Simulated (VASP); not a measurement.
Wanted: the native input for a VASP 6.6.1 run.

* Task: relaxation of cell and atoms
* Functional: BLYP
* Dispersion: D4
* Potentials or basis: VASP PAW PBE potentials, release 64 (Te, Nb_sv)
* Cutoff: 600 eV
* k mesh: 8 × 8 × 7
* Occupations: fermi-dirac, width 0.05 eV
* Spin: no spin polarisation
* Dipole correction: no
* Further INCAR settings: ALGO = Normal; EDIFF = 1e-07; IBRION = 2; EDIFFG = -0.01; NSW = 60; ISIF = 3

The structure of NbTe lies in POSCAR:

```
NbTe
1.0
    3.7029743866      0.0000000000      0.0000000000
   -1.8514871933      3.2068698884      0.0000000000
    0.0000000000      0.0000000000      3.6942110000
Te Nb
1 1
Direct
    0.6666666667      0.3333333333      0.0000000000
    0.0000000000      0.0000000000      0.5000000000
```

The input as run:

INCAR

```
AGGAC = 1.0
AGGAX = 1.0
ALDAC = 0.0
ALDAX = 1.0
ALGO = Normal
EDIFF = 1E-7
EDIFFG = -0.01
ENCUT = 600
GGA = B5
IBRION = 2
ISIF = 3
ISMEAR = -1
IVDW = 13
LASPH = T
LCHARG = F
LREAL = F
LWAVE = F
NELM = 80
NSW = 60
PREC = Accurate
SIGMA = 0.05
VDW_A1 = 0.44488865
VDW_A2 = 4.0933009
VDW_S6 = 1.0
VDW_S8 = 2.34076671
```

KPOINTS

```
k-points
0
Gamma
  8 8 7
```

Potentials or basis: VASP PAW PBE potentials, release 64 (Te, Nb_sv).

Command:

```bash
$ cat potpaw_PBE.64/Te/POTCAR potpaw_PBE.64/Nb_sv/POTCAR > POTCAR
$ mpirun -np 1 vasp_std > vasp.out
```

It gave:

* Relaxed volume: 21.98 Å³/atom
* Relaxed cell: a = 3.701 Å, b = 3.701 Å, c = 3.706 Å, α = 90.00°, β = 90.00°, γ = 120.00°
* Space group after relaxing (to 0.1 Å): P-6m2 (No. 187)
* Energy gained by relaxing: 0.1 meV/atom
* Ionic steps: 4
* Pressure after relaxing: 0.0 GPa
* Band gap on the k mesh: zero (an odd number of electrons rules out a gap without spin polarisation)
* Dispersion energy per atom: -0.899 eV

Caveat: the PAW data sets were made with another functional, which shifts forces and pressure a little; spin-orbit coupling is left out, which moves the levels of the heavy elements; an odd number of electrons without spin polarisation forces a metal; a magnetic or distorted state may lie lower.

Run time: 88 s on 1 thread of AMD EPYC 9R45 96-Core Processor (Zen 5), with other jobs on the host, peak memory 0.16 GiB.
